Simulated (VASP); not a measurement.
Here is a VASP 6.6.1 calculation.

POSCAR

```
NaH
1.0
    0.0000000000      2.5969210614      2.5969210614
    2.5969210614      0.0000000000      2.5969210614
    2.5969210614      2.5969210614      0.0000000000
Na H
1 1
Direct
    0.0000000000      0.0000000000      0.0000000000
    0.2500000000      0.2500000000      0.2500000000
```

INCAR.step1

```
PREC = Accurate ; ENCUT = 550
ISMEAR = 0 ; SIGMA = 0.01
LREAL = F ; LASPH = T
NELM = 120 ; NBANDS = 11
GGA = PE ; ALGO = Normal
EDIFF = 1E-5 ; LWAVE = T
LCHARG = F ; GGA_COMPAT = F
```

The input INCAR.step2:

```
PREC = Accurate ; ENCUT = 550
EDIFF = 1E-6 ; ISMEAR = 0
SIGMA = 0.01 ; LREAL = F
LASPH = T ; NELM = 120
ALGO = Normal ; ISIF = 2
LWAVE = F ; LCHARG = F
METAGGA = R2SCAN ; LMIXTAU = T
LUSE_VDW = T ; IVDW_NL = 2
BPARAM = 11.95 ; CPARAM = 0.0093
NBANDS = 11 ; ISTART = 1
GGA_COMPAT = F
```

Contents of KPOINTS:

```
regular mesh
0
Gamma
  6 6 6
```

Potentials or basis: VASP PAW PBE potentials, release 64 (Na_pv, H).

The run is started by

```console
$ cat potpaw_PBE.64/Na_pv/POTCAR potpaw_PBE.64/H/POTCAR > POTCAR
$ cp INCAR.step1 INCAR
$ mpirun -np 1 vasp_std > vasp.out
$ cp INCAR.step2 INCAR
$ mpirun -np 1 vasp_std > vasp.out
```

(1) Estimate the pressure.

(2) Estimate the band gap on the k mesh.

Results:

(1) -0.3 GPa.

(2) 4.00 eV (least direct gap 4.68 eV).

Caveat: the structure was generated, so it needn't be the stable form of NaH; the PAW data sets were made with another functional, which shifts forces and pressure a little.

Run time: the VASP run behind this (2 atoms in its input) took 1.8 min (wall time) on one MPI rank of Intel Xeon 8259CL. The host was shared with other jobs.
